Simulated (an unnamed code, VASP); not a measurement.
## Two plane-wave programs on Nb3MoS8

```xyz
12
Lattice="3.3083 0.0000 0.0000 -1.6542 2.8651 0.0000 0.0000 0.0000 27.5396" Properties=species:S:1:pos:R:3 pbc="T T T"
Nb    1.6542    0.9550    0.0000
Nb    0.0000    1.9101    6.8897
Nb    0.0000    1.9101   20.6499
Mo    1.6542    0.9550   13.7698
S     1.6542    0.9550    5.3158
S     1.6542    0.9550   19.0741
S     0.0000    1.9101    1.5749
S     0.0000    1.9101   15.2928
S     1.6542    0.9550    8.4656
S     1.6542    0.9550   22.2239
S     0.0000    1.9101   25.9647
S     0.0000    1.9101   12.2469
```

Alike in both runs: functional PBE; k mesh 12 × 12 × 2; occupations gaussian, width 0.1 eV; no spin polarisation.

The unnamed code relaxed the structure, and its values are those at the end. VASP's run is a single point on that final structure, the one shown.

|  | VASP | unnamed code |
| --- | --- | --- |
| version | VASP 6.6.1 | unnamed code |
| potentials or method | VASP PAW PBE potentials, release 64 (Nb_sv, Mo_sv, S) | scalar-relativistic, plane waves, PAW |
| plane-wave cutoff (eV) | 500 | 420 |
| valence electrons in the cell | 101 | 101 |

|  | VASP | unnamed code | unnamed code less VASP |
| --- | --- | --- | --- |
| gap on the k mesh at the Fermi level (eV) | none | none | - |
| pressure (GPa) | -0.3 | 0.0 | +0.26 |
| rms of the force components (eV/Å) | 0.013 | 0.000 | -0.0131 |

A gap of «none» marks a metal or a gap that the smearing closes.

Run times:

|  | unnamed code | VASP |
| --- | --- | --- |
| wall time | 260 s | not given |
| run on | 4 threads | 1 core |
| processor | Intel Xeon at 2.5 GHz (Skylake/Cascade Lake) | virtual AMD Turin |
| launch command | `dft run input.yaml --threads 4 --pin off --max-ram 8192MiB --backend cpu --events-out ev --progress --plain --runs-dir out` | `mpirun -np 1 vasp_std > vasp.out` |

Each run was timed once on a shared host, so it is rough. The unnamed code's time covers its whole relaxation, of 7 steps. The unnamed code was a development build. These times show the scale of the cost.
